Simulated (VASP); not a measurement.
Write the native input for VASP 6.6.1 that does the following.

- Task: single point
- Functional: PBE
- Potentials or basis: VASP PAW PBE potentials, release 64 (Ho_3, S), 4f in core
- Cutoff: 500 eV
- k mesh: 3 × 3 × 3
- Occupations: gaussian, width 0.2 eV
- Spin: no spin polarisation
- Dipole correction: no
- Further INCAR settings: ALGO = Normal; EDIFF = 1e-06; NBANDS = 29

The structure of Ho4S lies in POSCAR:

```
Ho4S
1.0
    5.4386379383      0.0000000000      0.0000000000
    0.0000000000      5.4386379383      0.0000000000
    0.0000000000      0.0000000000      5.4386379383
Ho S
4 1
Direct
    0.0000000000      0.5000000000      0.5000000000
    0.5000000000      0.0000000000      0.5000000000
    0.5000000000      0.5000000000      0.0000000000
    0.5000000000      0.5000000000      0.5000000000
    0.0000000000      0.0000000000      0.0000000000
```

The cell was generated, and may not be a known phase.

These files were run (other wordings do the same):

INCAR

```
ALGO = Normal
EDIFF = 1E-6
ENCUT = 500
GGA = PE
GGA_COMPAT = False
ISIF = 2
ISMEAR = 0
LASPH = True
LCHARG = False
LMAXMIX = 6
LREAL = False
LWAVE = False
NBANDS = 29
NELM = 200
PREC = Accurate
SIGMA = 0.2
```

KPOINTS

```
k-points
0
Gamma
  3 3 3
```

Potentials or basis: VASP PAW PBE potentials, release 64 (Ho_3, S), 4f in core.

The run is started by

```sh
$ cat potpaw_PBE.64/Ho_3/POTCAR potpaw_PBE.64/S/POTCAR > POTCAR
$ mpirun -np 1 vasp_std > vasp.out
```

Results of the run:

```yaml
Pressure: 1.2 GPa
Band_gap_on_the_k_mesh: zero (bands 21 and 22 overlap by 1.57 eV)
```

Caveat: the k points lie up to 0.39 Å⁻¹ apart, too coarse for converged energies and pressures of a metal; spin-orbit coupling is left out, which moves the levels of the heavy elements; the 4f electrons are frozen in the core, so they carry no moment and show no levels; the run has no spin polarisation.

Wall time 30 s on 1 thread of Intel(R) Xeon(R) Platinum 8175M CPU @ 2.50GHz (Skylake/Cascade Lake) (shared host), peak memory 0.23 GiB.
